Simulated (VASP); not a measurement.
Si3IrRu:

```xyz
5
Lattice="3.8586 0.0000 0.0000 0.0000 3.8586 0.0000 0.0000 0.0000 4.0138" Properties=species:S:1:pos:R:3 pbc="T T T"
Si    0.0000    0.0000    2.0069
Si    1.9293    0.0000    0.0000
Si    0.0000    1.9293    0.0000
Ru    1.9293    1.9293    2.0069
Ir    0.0000    0.0000    0.0000
```

The cell was generated, and may not be a known phase.

| Property | Result |
| --- | --- |
| Program | VASP 6.6.1 |
| Task | relaxation of cell and atoms |
| Functional | PBE |
| Potentials or basis | VASP PAW PBE potentials, release 64 (Si, Ru_pv, Ir) |
| Cutoff | 500 eV |
| k mesh | 4 × 4 × 4 |
| Occupations | gaussian, width 0.2 eV |
| Spin | no spin polarisation |

At the start: pressure 141.9 GPa; volume 11.95 Å³/atom.

How do energy, volume and symmetry change on relaxing?

Over 7 steps the energy falls by 2091.0 meV/atom and the volume is 18.85 Å³/atom (+57.7 %); space group P4/mmm (No. 123, to 0.1 Å) before, Pm-3m (No. 221, to 0.1 Å).

The path:
```csv
step,energy change (eV),largest force (eV/Å),pressure (GPa),volume (Å³)
1,0.0000,0.0000,141.92,59.76
2,0.2154,0.0000,-16.09,205.71
3,-10.1421,0.0000,-9.27,104.34
4,-10.3802,0.0000,-4.97,99.06
5,-10.4515,0.0000,0.52,94.12
6,-10.4519,0.0000,-0.47,94.91
7,-10.4548,0.0000,0.33,94.25
```

Final structure:
```xyz
5
Lattice="4.5470 0.0000 0.0000 0.0000 4.5470 0.0000 0.0000 0.0000 4.5584" Properties=species:S:1:pos:R:3 pbc="T T T"
Si    0.0000    0.0000    2.2792
Si    2.2735    0.0000    0.0000
Si    0.0000    2.2735    0.0000
Ru    2.2735    2.2735    2.2792
Ir    0.0000    0.0000    0.0000
```

Caveat: the k points lie up to 0.35 Å⁻¹ apart in the final cell, too coarse for converged energies and pressures of a metal; the volume moved by over 15 % at a fixed basis, so the end points are rough; the highest band is partly filled, so the run has too few bands.

Timing: the PBE cell relaxation behind this (5 atoms in its input) needed 2.5 min on one MPI rank of Intel Xeon Platinum 8559C (Emerald Rapids). The command was `mpirun -np 1 vasp_std > vasp.out`. The host was shared with other jobs, which can slow a run.
